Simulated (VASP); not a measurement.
# CuI (F-43m) in VASP: single point with LDA

Aim: the single point of CuI with LDA.

All numbers are computed with VASP 6.6.1; they aren't measurements. Logs are shortened: lines on timing, memory, paths and dates and some standing lists are left out, and cuts for length are marked.

## (1) The cell of the first run

It takes space group F-43m (No. 216, cubic). The conventional cell has a = 5.862 Å, b = 5.862 Å, c = 5.862 Å, α = 90.00°, β = 90.00°, γ = 90.00°. Cu (site symmetry -43m) has 4 I at 2.54 Å within 3.3 Å. Within 3.3 Å of I (site symmetry -43m) lie 4 Cu at 2.54 Å.

## (2) Single point, LDA

Contents of INCAR:

```
SYSTEM = CuI
  PREC = Accurate
  ENCUT = 600
  EDIFF = 1E-6
  ISMEAR = 0
  SIGMA = 0.02
  LREAL = .False.
  LASPH = .True.
  NELM = 120
  ALGO = Normal
  ISIF = 2
  LWAVE = .False.
  LCHARG = .False.
  NBANDS = 16
  GGA_COMPAT = .False.
```

Contents of KPOINTS:

```
Automatic mesh
0
Gamma
  8 8 8
  0 0 0
```

Contents of POSCAR:

```
CuI
1.0
    0.0000000000      2.9310411546      2.9310411546
    2.9310411546      0.0000000000      2.9310411546
    2.9310411546      2.9310411546      0.0000000000
Cu I
1 1
Direct
    0.2500000000      0.2500000000      0.2500000000
    0.0000000000      0.0000000000      0.0000000000
```

Potentials or basis: VASP PAW LDA potentials, release 64 (Cu, I).

Run with:

```
$ cat potpaw_LDA.64/Cu/POTCAR potpaw_LDA.64/I/POTCAR > POTCAR
$ mpirun -np 1 vasp_std > vasp.out
```

OUTCAR:

```text
SYSTEM = CuI
   PREC = Accurate
   ENCUT = 600
   EDIFF = 1E-6
   ISMEAR = 0
   LREAL = .False.
   LASPH = .True.
   NELM = 120
   ISIF = 2

 ion  position               nearest neighbor table
   1  0.250  0.250  0.250-   2 2.54   2 2.54   2 2.54   2 2.54
   2  0.000  0.000  0.000-   1 2.54   1 2.54   1 2.54   1 2.54

  LATTYP: Found a face centered cubic cell.
 ALAT       =     5.8620823092

  Lattice vectors:

 A1 = (   0.0000000000,   2.9310411546,   2.9310411546)
 A2 = (   2.9310411546,   0.0000000000,   2.9310411546)
 A3 = (   2.9310411546,   2.9310411546,   0.0000000000)

Analysis of symmetry for initial positions (statically):
=====================================================================
 Subroutine PRICEL returns:
 Original cell was already a primitive cell.

 Routine SETGRP: Setting up the symmetry group for a
 face centered cubic supercell.

 Subroutine GETGRP returns: Found 24 space group operations
 (whereof 24 operations were pure point group operations)
 out of a pool of 48 trial point group operations.

The static configuration has the point symmetry T_d .

Analysis of symmetry for dynamics (positions and initial velocities):
=====================================================================
 Subroutine PRICEL returns:
 Original cell was already a primitive cell.

 Routine SETGRP: Setting up the symmetry group for a
 face centered cubic supercell.

 Subroutine GETGRP returns: Found 24 space group operations
 (whereof 24 operations were pure point group operations)
 out of a pool of 48 trial point group operations.

The dynamic configuration has the point symmetry T_d .

 Subroutine INISYM returns: Found 24 space group operations
 (whereof 24 operations are pure point group operations),
 and found     1 'primitive' translations

----------------------------------------------------------------------------------------

                                     Primitive cell

  volume of cell :      50.3612

  direct lattice vectors                    reciprocal lattice vectors
     0.000000000  2.931041155  2.931041155    -0.170587847  0.170587847  0.170587847
     2.931041155  0.000000000  2.931041155     0.170587847 -0.170587847  0.170587847
     2.931041155  2.931041155  0.000000000     0.170587847  0.170587847 -0.170587847

  length of vectors
     4.145118153  4.145118153  4.145118153     0.295466818  0.295466818  0.295466818

  position of ions in fractional coordinates (direct lattice)
     0.250000000  0.250000000  0.250000000
     0.000000000  0.000000000  0.000000000

[... 77 lines left out ...]
   LREAL  =      F    real-space projection
   EDIFFG = 0.1E-04   stopping-criterion for IOM
   NSW    =      0    number of steps for IOM
   IBRION =     -1    ionic relax: 0-MD 1-quasi-New 2-CG
   NFREE  =      0    steps in history (QN), initial steepest desc. (CG)
   ISIF   =      2    stress and relaxation
   ISYM   =      2    0-nonsym 1-usesym 2-fastsym
   POTIM  = 0.5000    time-step for ionic-motion
   TEBEG  =    0.0;   TEEND  =   0.0 temperature during run
   PSTRESS=    0.0 pullay stress
   NELECT =      18.0000    total number of electrons
   NUPDOWN=      -1.0000    fix difference up-down
   EMIN   =  10.00;   EMAX   =-10.00  energy-range for DOS
   EFERMI =   0.00;   METHOD = LEGACY
   ISMEAR =     0;   SIGMA  =   0.02  broadening in eV -4-tet -1-fermi 0-gaus
   EFERMI_NEDOS =   21; number of points for ismear=-14 and -15
   IALGO  =     38    algorithm
   IMIX   =      4    mixing-type and parameters
     AMIX     =   0.40;   BMIX     =  1.00
     AMIX_MAG =   1.60;   BMIX_MAG =  1.00
  volume/ion in A,a.u.               =      25.18       169.93
  Fermi-wavevector in a.u.,A,eV,Ry     =   1.161806  2.195496 18.365063  1.349794
  Thomas-Fermi vector in A             =   2.298374
   LORBIT       =      0    0 simple, 1 ext, 2 COOP (PROOUT), +10 PAW based schemes
   GGA     = CA    functional components
   LHFCALC =     F    Hartree Fock is set to
   AEXX    =    0.0000 exact exchange contribution
   IVDW    =     0    specifies the selected vdW correction
   LEPSILON=     F    determine dielectric tensor
   LRPA    =     F    only Hartree local field effects (RPA)
 non-spin polarized calculation
 Gauss-broadening in eV      SIGMA  =   0.02
  energy-cutoff  :      600.00
  volume of cell :       50.36
 maximum number of plane-waves:      1705
 NGX is ok and might be reduce to    36

 number of electron      18.0000004 magnetization

 Free energy of the ion-electron system (eV)
  ---------------------------------------------------
  ext. energy  EPLUGINS =         0.00000000
  ---------------------------------------------------
  free energy    TOTEN  =        -6.99634651 eV

  energy without entropy =       -6.99634651  energy(sigma->0) =       -6.99634651

 E-fermi :   5.4812     XC(G=0):  -9.7649

 val. band max:        5.3409217986   @ k =   0.0000   0.0000   0.0000
 cond. band min:       6.6264838505   @ k =   0.0000   0.0000   0.0000
 fundamental gap:      1.2855620520
 Fermi energy:         5.4812035068

 k-point     1 :       0.0000    0.0000    0.0000
  band No.  band energies     occupation
      1      -9.2209      2.00000
      2       1.2086      2.00000
      3       1.2086      2.00000
      4       1.2086      2.00000
      5       2.9606      2.00000
      6       2.9606      2.00000
[... 433 lines left out ...]
      3       0.6697      2.00000
      4       1.2408      2.00000
      5       2.8805      2.00000
      6       2.9715      2.00000
[... 8 lines left out ...]
     15      16.2216      0.00000
     16      16.9579      0.00000

 [... further k-points ...]

------------------------ aborting loop because EDIFF is reached ----------------------------------------

  FORCE on cell =-STRESS in cart. coord.  units (eV):
  Direction    XX          YY          ZZ          XY          YZ          ZX
  --------------------------------------------------------------------------------------
  -------------------------------------------------------------------------------------
  Total        0.0758855      0.0758855      0.0758855      0.0000000      0.0000000      0.0000000
  in kB        2.4142008      2.4142008      2.4142008      0.0000000      0.0000000      0.0000000
  external PRESSURE =       2.4142008 kB  Pullay stress =       0.0000000 kB

 VOLUME and BASIS-vectors are now :
 -----------------------------------------------------------------------------
  energy-cutoff  :      600.00
  volume of cell :       50.36
      direct lattice vectors                 reciprocal lattice vectors
     0.000000000  2.931041155  2.931041155    -0.170587847  0.170587847  0.170587847
     2.931041155  0.000000000  2.931041155     0.170587847 -0.170587847  0.170587847
     2.931041155  2.931041155  0.000000000     0.170587847  0.170587847 -0.170587847

 POSITION                                       TOTAL-FORCE (eV/Angst)
 -----------------------------------------------------------------------------------
      1.46552      1.46552      1.46552        -0.000000     -0.000000     -0.000000
      0.00000      0.00000      0.00000         0.000000      0.000000      0.000000
 -----------------------------------------------------------------------------------
    total drift:                               -0.000000     -0.000000      0.000000

  FREE ENERGIE OF THE ION-ELECTRON SYSTEM (eV)
  ---------------------------------------------------
  free  energy   TOTEN  =        -6.9963465086 eV

  energy  without entropy=       -6.9963465086  energy(sigma->0) =       -6.99634651
```

It took 33 s on 1 thread of Intel Xeon 8481C, shared host; peak memory 0.18 GiB.

Results:

```
Free energy            : -6.9963 eV
Pressure               : 0.2 GPa
Band gap on the k mesh : 1.29 eV
```

Caveat: spin-orbit coupling is left out, which moves the levels of the heavy elements.
